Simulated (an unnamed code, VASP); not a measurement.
# LaBe2 in VASP and in the unnamed code

```
CELL_PARAMETERS angstrom
-2.20589 3.62849 3.24319
2.20589 -3.62849 3.24319
2.20589 3.62849 -3.24319
ATOMIC_POSITIONS crystal
La 0.32003 0.07003 0.25000
La 0.67997 0.92997 0.75000
Be 0.73829 0.65533 0.08295
Be 0.26171 0.34467 0.91705
Be 0.07238 0.65533 0.41705
Be 0.92762 0.34467 0.58295
```

Change from the starting cell: species swapped into the LuZn2 type (Imma, No. 74).

Alike in both runs: functional PBE; k mesh 5 × 5 × 5; occupations gaussian, width 0.2 eV; no spin polarisation.

The unnamed code relaxed the structure, and its values are those at the end. VASP's run is a single point on that final structure, the one shown.

```csv
,VASP,unnamed code
version,VASP 6.6.1,unnamed code
potentials or method,"VASP PAW PBE potentials, release 64 (La, Be)","scalar-relativistic, plane waves, PAW"
plane-wave cutoff (eV),520,420
valence electrons in the cell,30,30
```

|  | VASP | unnamed code | unnamed code less VASP |
| --- | --- | --- | --- |
| gap on the k mesh at the Fermi level (eV) | none | none | - |
| pressure (GPa) | 0.4 | 0.4 | 0.00 |
| rms of the force components (eV/Å) | 0.021 | 0.023 | +0.0020 |

A gap of «none» marks a metal or a gap that the smearing closes.

Neither program's run includes spin-orbit coupling.

How long it took:

- unnamed code: 34 s of wall time on 1 thread of an Intel Xeon at 2.7 GHz, started by `dft run input.yaml --threads 1 --pin off --max-ram 2560MiB --backend cpu --events-out ev --progress --plain --runs-dir out`.

Each run was timed once on a host shared with other jobs, which can slow it. The unnamed code's time covers its whole relaxation, of 7 steps. The unnamed code was a development build. These times show the scale of the cost.
